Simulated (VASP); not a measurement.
# BN (P6_3mc) in VASP: single point with PBE+U

Aim: the single point of BN with PBE+U.

All numbers are computed with VASP 6.6.1; they aren't measurements. Logs are shortened: lines on timing, memory, paths and dates and some standing lists are left out, and cuts for length are marked.

**1. The cell of the first run**

It takes space group P6_3mc (No. 186, hexagonal). The conventional cell has a = 2.554 Å, b = 2.554 Å, c = 4.227 Å, α = 90.00°, β = 90.00°, γ = 120.00°. Within 2.1 Å of B (site symmetry 3m) lie 4 N at 1.57 to 1.58 Å. N (site symmetry 3m) has 4 B at 1.57 to 1.58 Å within 2.1 Å.

**2. Single point, PBE+U**

INCAR reads:

```
PREC = Accurate
ENCUT = 1330
EDIFF = 1E-6
ISMEAR = 0
SIGMA = 0.1
LREAL = False
LASPH = True
NELM = 200
ALGO = Normal
ISIF = 2
LWAVE = False
LCHARG = False
LDAU = True
LDAUTYPE = 2
LDAUL = -1 1
LDAUU = 0 1.7
LDAUJ = 0 0
LDAUPRINT = 1
GGA = PE
NBANDS = 16
GGA_COMPAT = False
```

KPOINTS reads:

```
Automatic mesh
0
Gamma
  6 6 4
```

POSCAR reads:

```
BN
1.0
    2.5539396017      0.0000000000      0.0000000000
   -1.2769698009      2.2117765748      0.0000000000
    0.0000000000      0.0000000000      4.2268550000
B N
2 2
Direct
    0.6666666667      0.3333333333      0.9997240000
    0.3333333333      0.6666666667      0.4997240000
    0.6666666667      0.3333333333      0.6252760000
    0.3333333333      0.6666666667      0.1252760000
```

Potentials or basis: VASP PAW PBE potentials, release 64 (B_h, N_h).

On the command line:

```bash
cat potpaw_PBE.64/B_h/POTCAR potpaw_PBE.64/N_h/POTCAR > POTCAR
mpirun -np 1 vasp_std > vasp.out
```

OUTCAR:

```text
PREC = Accurate
   ENCUT = 1330
   EDIFF = 1E-6
   ISMEAR = 0
   LREAL = False
   LASPH = True
   NELM = 200
   ISIF = 2
   GGA = PE

 ion  position               nearest neighbor table
   1  0.667  0.333  1.000-
   2  0.333  0.667  0.500-
   3  0.667  0.333  0.625-
   4  0.333  0.667  0.125-

  LATTYP: Found a hexagonal cell.
 ALAT       =     2.5539396017
 C/A-ratio  =     1.6550332659

  Lattice vectors:

 A1 = (   2.5539396017,   0.0000000000,   0.0000000000)
 A2 = (  -1.2769698009,   2.2117765748,   0.0000000000)
 A3 = (   0.0000000000,   0.0000000000,   4.2268550000)

Analysis of symmetry for initial positions (statically):
=====================================================================
 Subroutine PRICEL returns:
 Original cell was already a primitive cell.

 Routine SETGRP: Setting up the symmetry group for a
 hexagonal supercell.

 Subroutine GETGRP returns: Found 12 space group operations
 (whereof  6 operations were pure point group operations)
 out of a pool of 24 trial point group operations.

The static configuration has the point symmetry C_3v.
 The point group associated with its full space group is C_6v.

Analysis of symmetry for dynamics (positions and initial velocities):
=====================================================================
 Subroutine PRICEL returns:
 Original cell was already a primitive cell.

 Routine SETGRP: Setting up the symmetry group for a
 hexagonal supercell.

 Subroutine GETGRP returns: Found 12 space group operations
 (whereof  6 operations were pure point group operations)
 out of a pool of 24 trial point group operations.

The dynamic configuration has the point symmetry C_3v.
 The point group associated with its full space group is C_6v.

 Subroutine INISYM returns: Found 12 space group operations
 (whereof  6 operations are pure point group operations),
 and found     1 'primitive' translations

----------------------------------------------------------------------------------------

                                     Primitive cell

  volume of cell :      23.8764

  direct lattice vectors                    reciprocal lattice vectors
     2.553939602  0.000000000  0.000000000     0.391551938  0.226062617  0.000000000
    -1.276969801  2.211776575  0.000000000     0.000000000  0.452125233  0.000000000
     0.000000000  0.000000000  4.226855000     0.000000000  0.000000000  0.236582518

  length of vectors
     2.553939602  2.553939602  4.226855000     0.452125233  0.452125233  0.236582518

  position of ions in fractional coordinates (direct lattice)
     0.666666667  0.333333333  0.999724000
     0.333333333  0.666666667  0.499724000
     0.666666667  0.333333333  0.625276000
     0.333333333  0.666666667  0.125276000

  ion indices of the primitive-cell ions
   primitive index   ion index
                 1           1
                 2           2
                 3           3
                 4           4

----------------------------------------------------------------------------------------

 KPOINTS: Automatic mesh

Automatic generation of k-mesh.
 Grid dimensions read from file:
 generate k-points for:    6    6    4

 Generating k-lattice:

  Cartesian coordinates                     Fractional coordinates (reciprocal lattice)
     0.065258656  0.037677103  0.000000000     0.166666667  0.000000000  0.000000000
     0.000000000  0.075354206  0.000000000     0.000000000  0.166666667  0.000000000
     0.000000000  0.000000000  0.059145630     0.000000000  0.000000000  0.250000000

  Length of vectors
     0.075354206  0.075354206  0.059145630

  Shift w.r.t. Gamma in fractional coordinates (k-lattice)
     0.000000000  0.000000000  0.000000000

 Subroutine IBZKPT returns following result:
 ===========================================

 Found     21 irreducible k-points:

 Following reciprocal coordinates:
            Coordinates               Weight
  0.000000  0.000000  0.000000      1.000000
  0.166667  0.000000  0.000000      6.000000
  0.333333  0.000000  0.000000      6.000000
  0.500000  0.000000  0.000000      3.000000
  0.166667  0.166667  0.000000      6.000000
  0.333333  0.166667  0.000000     12.000000
[... 13 lines left out ...]
  0.333333  0.166667  0.500000     12.000000
  0.333333  0.333333  0.500000      2.000000
   k-points           NKPTS =     21   k-points in BZ     NKDIM =     21   number of bands    NBANDS=     16
   number of dos      NEDOS =    301   number of ions     NIONS =      4
   total plane-waves  NPLWV =  45000
   dimension x,y,z NGX =    30 NGY =   30 NGZ =   50
   dimension x,y,z NGXF=    60 NGYF=   60 NGZF=  100
   ions per type =               2   2
   NGX,Y,Z   is equivalent  to a cutoff of  19.53, 19.53, 19.67 a.u.
   NGXF,Y,Z  is equivalent  to a cutoff of  39.06, 39.06, 39.33 a.u.
 SYSTEM =  unknown system
   PREC   = accura    normal or accurate (medium, high low for compatibility)
   ISTART =      0    job   : 0-new  1-cont  2-samecut
   ICHARG =      2    charge: 1-file 2-atom 10-const
   ISPIN  =      1    spin polarized calculation?
   LNONCOLLINEAR =      F non collinear calculations
   LSORBIT =      F    spin-orbit coupling
   LASPH  =      T    aspherical Exc in radial PAW
   ENCUT  = 1330.0 eV  97.75 Ry    9.89 a.u.   7.59  7.59 12.57*2*pi/ulx,y,z
   NELM   =    200;   NELMIN=  2; NELMDL= -5     # of ELM steps
   EDIFF  = 0.1E-05   stopping-criterion for ELM
   LREAL  =      F    real-space projection
   EDIFFG = 0.1E-04   stopping-criterion for IOM
   NSW    =      0    number of steps for IOM
   IBRION =     -1    ionic relax: 0-MD 1-quasi-New 2-CG
   NFREE  =      0    steps in history (QN), initial steepest desc. (CG)
   ISIF   =      2    stress and relaxation
   ISYM   =      2    0-nonsym 1-usesym 2-fastsym
   POTIM  = 0.5000    time-step for ionic-motion
   TEBEG  =    0.0;   TEEND  =   0.0 temperature during run
   PSTRESS=    0.0 pullay stress
   NELECT =      16.0000    total number of electrons
   NUPDOWN=      -1.0000    fix difference up-down
   EMIN   =  10.00;   EMAX   =-10.00  energy-range for DOS
   EFERMI =   0.00;   METHOD = LEGACY
   ISMEAR =     0;   SIGMA  =   0.10  broadening in eV -4-tet -1-fermi 0-gaus
   EFERMI_NEDOS =   21; number of points for ismear=-14 and -15
   IALGO  =     38    algorithm
   IMIX   =      4    mixing-type and parameters
     AMIX     =   0.40;   BMIX     =  1.00
     AMIX_MAG =   1.60;   BMIX_MAG =  1.00
  volume/ion in A,a.u.               =       5.97        40.28
  Fermi-wavevector in a.u.,A,eV,Ry     =   1.432600  2.707222 27.923836  2.052344
  Thomas-Fermi vector in A             =   2.552210
   LORBIT       =      0    0 simple, 1 ext, 2 COOP (PROOUT), +10 PAW based schemes
 LDA+U is selected, type is set to LDAUTYPE =  2
   angular momentum for each species LDAUL =    -1    1
   U (eV)           for each species LDAUU =   0.0  1.7
   J (eV)           for each species LDAUJ =   0.0  0.0
   GGA     = PE    functional components
   LHFCALC =     F    Hartree Fock is set to
   AEXX    =    0.0000 exact exchange contribution
   IVDW    =     0    specifies the selected vdW correction
   LEPSILON=     F    determine dielectric tensor
   LRPA    =     F    only Hartree local field effects (RPA)
 non-spin polarized calculation
 Gauss-broadening in eV      SIGMA  =   0.10
  energy-cutoff  :     1330.00
  volume of cell :       23.88
 maximum number of plane-waves:      2654
   NGX = 15   NGY = 15   NGZ = 25

 number of electron      16.0000000 magnetization

 Free energy of the ion-electron system (eV)
  ---------------------------------------------------
  ext. energy  EPLUGINS =         0.00000000
  ---------------------------------------------------
  free energy    TOTEN  =       -32.83879457 eV

  energy without entropy =      -32.83879457  energy(sigma->0) =      -32.83879457

 E-fermi :   9.6497     XC(G=0): -12.8798

 val. band max:        9.2118126203   @ k =   0.0000   0.0000   0.0000
 cond. band min:      14.3377813910   @ k =   0.3333   0.3333   0.0000
 fundamental gap:      5.1259687707
 Fermi energy:         9.6497321915

 k-point     1 :       0.0000    0.0000    0.0000
  band No.  band energies     occupation
      1     -11.2136      2.00000
      2      -7.1301      2.00000
      3      -1.6697      2.00000
      4       7.0943      2.00000
      5       7.0943      2.00000
      6       8.9359      2.00000
[... 8 lines left out ...]
     15      20.9885      0.00000
     16      25.3106      0.00000

 k-point     2 :       0.1667    0.0000    0.0000
  band No.  band energies     occupation
      1     -10.6189      2.00000
      2      -6.6876      2.00000
      3      -1.0788      2.00000
      4       4.7326      2.00000
      5       6.1523      2.00000
      6       7.2020      2.00000
[... 8 lines left out ...]
     15      22.5683      0.00000
     16      24.4059      0.00000

 k-point     3 :       0.3333    0.0000    0.0000
  band No.  band energies     occupation
      1      -8.9399      2.00000
      2      -5.7467      2.00000
      3       0.5586      2.00000
      4       1.0200      2.00000
      5       3.6646      2.00000
      6       4.7909      2.00000
[... 8 lines left out ...]
     15      24.8372      0.00000
     16      25.4693      0.00000

 k-point     4 :       0.5000    0.0000    0.0000
  band No.  band energies     occupation
      1      -7.1780      2.00000
      2      -5.9045      2.00000
      3      -0.2753      2.00000
      4       1.4140      2.00000
      5       2.3156      2.00000
      6       4.2479      2.00000
[... 8 lines left out ...]
     15      25.5495      0.00000
     16      26.8655      0.00000
[... 267 lines left out ...]
 k-point    19 :       0.1667    0.1667    0.5000
  band No.  band energies     occupation
      1      -8.1588      2.00000
      2      -8.1588      2.00000
      3       2.5745      2.00000
      4       2.5745      2.00000
      5       4.9167      2.00000
      6       4.9167      2.00000
[... 8 lines left out ...]
     15      23.8264      0.00000
     16      23.8264      0.00000

 k-point    20 :       0.3333    0.1667    0.5000
  band No.  band energies     occupation
      1      -6.5620      2.00000
      2      -6.5620      2.00000
      3       0.1485      2.00000
      4       0.1485      2.00000
      5       3.6661      2.00000
      6       3.6661      2.00000
[... 8 lines left out ...]
     15      25.2692      0.00000
     16      25.2692      0.00000

 k-point    21 :       0.3333    0.3333    0.5000
  band No.  band energies     occupation
      1      -5.8466      2.00000
      2      -5.8466      2.00000
      3       0.3921      2.00000
      4       0.3921      2.00000
      5       1.5140      2.00000
      6       1.5140      2.00000
[... 8 lines left out ...]
     15      25.7038      0.00000
     16      25.7038      0.00000

------------------------ aborting loop because EDIFF is reached ----------------------------------------

  FORCE on cell =-STRESS in cart. coord.  units (eV):
  Direction    XX          YY          ZZ          XY          YZ          ZX
  --------------------------------------------------------------------------------------
  -------------------------------------------------------------------------------------
  Total        0.3934927      0.3934927      0.2922794     -0.0000000     -0.0000000      0.0000000
  in kB       26.4045026     26.4045026     19.6128003     -0.0000000     -0.0000000      0.0000000
  external PRESSURE =      24.1406018 kB  Pullay stress =       0.0000000 kB

 VOLUME and BASIS-vectors are now :
 -----------------------------------------------------------------------------
  energy-cutoff  :     1330.00
  volume of cell :       23.88
      direct lattice vectors                 reciprocal lattice vectors
     2.553939602  0.000000000  0.000000000     0.391551938  0.226062617  0.000000000
    -1.276969801  2.211776575  0.000000000     0.000000000  0.452125233  0.000000000
     0.000000000  0.000000000  4.226855000     0.000000000  0.000000000  0.236582518

 POSITION                                       TOTAL-FORCE (eV/Angst)
 -----------------------------------------------------------------------------------
      1.27697      0.73726      4.22569         0.000000      0.000000      0.016033
     -0.00000      1.47452      2.11226         0.000000      0.000000      0.016033
      1.27697      0.73726      2.64295        -0.000000      0.000000     -0.016033
     -0.00000      1.47452      0.52952         0.000000     -0.000000     -0.016033
 -----------------------------------------------------------------------------------
    total drift:                                0.000000      0.000000     -0.000015

  FREE ENERGIE OF THE ION-ELECTRON SYSTEM (eV)
  ---------------------------------------------------
  free  energy   TOTEN  =       -32.8387945742 eV

  energy  without entropy=      -32.8387945742  energy(sigma->0) =      -32.83879457
```

Run time: 35 s. Hardware: 1 thread of AMD EPYC 7R43 (Zen 3), shared host; peak memory 0.17 GiB.

Results:

```
Free energy            : -32.8388 eV
Pressure               : 2.4 GPa
Largest force          : 0.016 eV/Å
Band gap on the k mesh : 5.13 eV (least direct gap 8.18 eV)
```

Forces in eV/Å, atoms in the order of the input:
```
B    0.000  0.000  0.016
B    0.000  0.000  0.016
N    0.000  0.000 -0.016
N    0.000  0.000 -0.016
```

Stress tensor (GPa, compression positive):
```
2.64 0.00 0.00
0.00 2.64 0.00
0.00 0.00 1.96
```

Caveat: the k points lie up to 0.47 Å⁻¹ apart. A k mesh can miss the band edges.
